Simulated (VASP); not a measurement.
# Zn2N: single point with PBE

The system is Zn2N.

```
Zn N
1.0
     0.00000    2.57919    2.57919
     2.57919    0.00000    2.57919
     2.57919    2.57919    0.00000
Zn N
2 1
Direct
  0.25000 0.25000 0.25000
  0.75000 0.75000 0.75000
  0.00000 0.00000 0.00000
```

The cell was generated, and may not be a known phase.

```
Program             : VASP 6.6.1
Task                : single point
Functional          : PBE
Potentials or basis : VASP PAW PBE potentials, release 64 (Zn, N)
Cutoff              : 600 eV
k mesh              : 6 × 6 × 6
Occupations         : gaussian, width 0.1 eV
Spin                : no spin polarisation
```

```json
{
 "Pressure": "15.2 GPa",
 "Band gap on the k mesh": "zero (an odd number of electrons rules out a gap without spin polarisation)"
}
```

Levels at points of the mesh, in eV from the Fermi level:
```tsv
k point	band 12	band 13	band 14	band 15	band 16	band 17	band 18	band 19
(0.00, 0.00, 0.00)	-4.08	-2.11	-2.11	-2.11	4.01	4.01	4.01	9.17
(0.50, 0.00, 0.00)	-7.57	-2.89	-2.89	-1.49	3.35	4.95	4.95	8.15
(0.50, 0.50, 0.00)	-5.94	-4.95	-4.95	-0.53	1.36	4.42	6.77	6.77
```

Wall time 24 s on 1 thread of Intel(R) Xeon(R) Platinum 8259CL CPU @ 2.50GHz (Skylake/Cascade Lake), on a shared host, peak memory 0.17 GiB.

Caveat: the cell stands under pressure.
